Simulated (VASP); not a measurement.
**ZnS: electric field gradients with PBE**

Crystal: ZnS.

```xyz
4
Lattice="3.8110 0.0191 0.0191 -1.8890 3.2909 0.0070 0.0312 0.0312 6.2340" Properties=species:S:1:pos:R:3 pbc="T T T"
Zn    0.0110    2.2003    0.0110
Zn    1.9266    1.1253    3.1320
S     0.0230    2.2123    2.4111
S     1.9386    1.1373    5.5321
```

This cell differs from its parent crystal: equal xy, yz and zx shear strains of +1 %.

```
Program                : VASP 6.6.1
Task                   : electric field gradients
Functional             : PBE
Potentials or basis    : VASP PAW PBE potentials, release 64 (Zn, S)
Cutoff                 : 400 eV
k mesh                 : 8 × 8 × 5
Occupations            : fermi-dirac, width 0.03 eV
Spin                   : no spin polarisation
Dipole correction      : no
Further INCAR settings : ALGO = Normal; EDIFF = 1e-08; NBANDS = 26
```

- Pressure: 2.3 GPa
- Largest force: 0.345 eV/Å
- Band gap on the k mesh: 2.23 eV
- Largest electric field gradient by atom: Zn +19.5, +19.4; S -6.4, -6.1 V/Å²

Forces in eV/Å, atoms in the order of the input:
```
Zn  -0.096 -0.037  0.324
Zn   0.019 -0.039  0.322
S   -0.033  0.039 -0.322
S    0.110  0.037 -0.325
```

Stress tensor (GPa, compression positive):
```
 2.97 -0.59 -0.36
-0.59  2.96 -0.36
-0.36 -0.36  0.90
```

Levels at points of the mesh, in eV from the valence-band top:
| k point | band 15 | band 16 | band 17 | band 18 | band 19 | band 20 | band 21 | band 22 |
| --- | --- | --- | --- | --- | --- | --- | --- | --- |
| (0.00, 0.00, 0.00) | -0.86 | -0.06 | -0.01 | 0.00 | 2.23 | 2.98 | 6.24 | 6.33 |
| (0.50, 0.00, 0.00) | -3.19 | -2.22 | -1.57 | -0.96 | 3.66 | 4.29 | 5.17 | 7.18 |
| (0.00, 0.50, 0.00) | -3.17 | -2.26 | -1.57 | -1.00 | 3.60 | 4.25 | 5.17 | 7.13 |
| (0.50, 0.50, 0.00) | -3.15 | -2.31 | -1.58 | -1.03 | 3.54 | 4.21 | 5.17 | 7.07 |

Electric field gradients, principal values (V/Å²):
```tsv
atom	least	middle	greatest (by size)
1 Zn	-5.550	-13.928	19.478
2 Zn	-7.612	-11.817	19.429
3 S	1.004	5.372	-6.376
4 S	1.340	4.746	-6.086
```

Wall time 5.1 min on 1 thread of Oxide Virtual Turin-like Processor, on a shared host, peak memory 0.27 GiB.

Caveat: the cell differs from its parent crystal (equal xy, yz and zx shear strains of +1 %); without QUAD_EFG the Cq values of the log hold for a quadrupole moment of 1 mb, not for the nuclei.
